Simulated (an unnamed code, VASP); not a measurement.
**W in VASP and in the unnamed code**

File POSCAR:

```
W
1.0
   -1.7170975000      1.4775025000      1.5973000000
    1.7170975000     -1.4775025000      1.5973000000
    1.7170975000      1.4775025000     -1.5973000000
W
1
Direct
    0.0000000000      0.0000000000      0.0000000000
```

File INCAR.step1:

```
SYSTEM = W
PREC = Accurate
ENCUT = 520
ISMEAR = 0
SIGMA = 0.15
LREAL = .FALSE.
LASPH = .TRUE.
NELM = 100
NBANDS = 13
GGA = PE
ALGO = Normal
EDIFF = 1E-4
LWAVE = .TRUE.
LCHARG = .FALSE.
```

The input INCAR.step2:

```
SYSTEM = W
PREC = Accurate
ENCUT = 520
EDIFF = 1E-6
ISMEAR = 0
SIGMA = 0.15
LREAL = .FALSE.
LASPH = .TRUE.
NELM = 100
ALGO = Normal
ISIF = 2
LWAVE = .FALSE.
LCHARG = .TRUE.
METAGGA = R2SCAN
LMIXTAU = .TRUE.
LELF = .TRUE.
LVHAR = .TRUE.
NBANDS = 13
ISTART = 1
```

KPOINTS

```
Automatic mesh
0
G
  20 20 20
  0 0 0
```

Input for the unnamed code:

```yaml
crystal:
  lattice:
    - [-1.7170975, 1.4775025, 1.5973]
    - [1.7170975, -1.4775025, 1.5973]
    - [1.7170975, 1.4775025, -1.5973]
  atoms:
    - { symbol: W, position: [0.0, 0.0, 0.0] }
basis:
  ecutwfc: 500
kpoints:
  mp_grid: { grid: [20, 20, 20] }
hamiltonian:
  xc: r2scan
scf:
  occupations: { method: gaussian, width: 0.15 }
output:
  forces: true
  stress: true
  eigenvalues: true
```

Change from the starting cell: strain +0.0750 x Voigt [1, -1, 0, 0, 0, 0], atoms carried along.

Alike in both runs: task single point; functional r2SCAN; k mesh 20 × 20 × 20; occupations gaussian, width 0.15 eV; no spin polarisation.

```csv
,VASP,unnamed code
version,VASP 6.6.1,unnamed code
potentials or method,"VASP PAW PBE potentials, release 64 (W_sv)","scalar-relativistic, plane waves, PAW"
plane-wave cutoff (eV),520,500
valence electrons in the cell,14,14
```

The unnamed code gave:

| Item | Value |
| --- | --- |
| gap on the k mesh at the Fermi level (eV) | none |
| pressure (GPa) | -3.3 |
| traceless stress, the component that is largest in VASP (GPa) | 23.15 |

Question: Which values does VASP return?

Answer: gap on the k mesh at the Fermi level (eV): none; pressure (GPa): -2.2; traceless stress, the component that is largest in VASP (GPa): 23.07.

VASP's potentials were made for PBE, not for r2SCAN. A gap of «none» marks a metal or a gap that the smearing closes.

Spin-orbit coupling is off throughout.

Time and hardware:

- unnamed code: 19 s of wall time on 1 thread of an AMD EPYC 7R43 (Zen 3), started by `dft run input.yaml --threads 1 --pin off --max-ram 2560MiB --backend cpu --events-out ev --progress --plain --runs-dir out`.

Each run was timed once on a host shared with other jobs, which can slow it. A run may also have computed things that aren't shown. The unnamed code was a development build. These times show the scale of the cost.
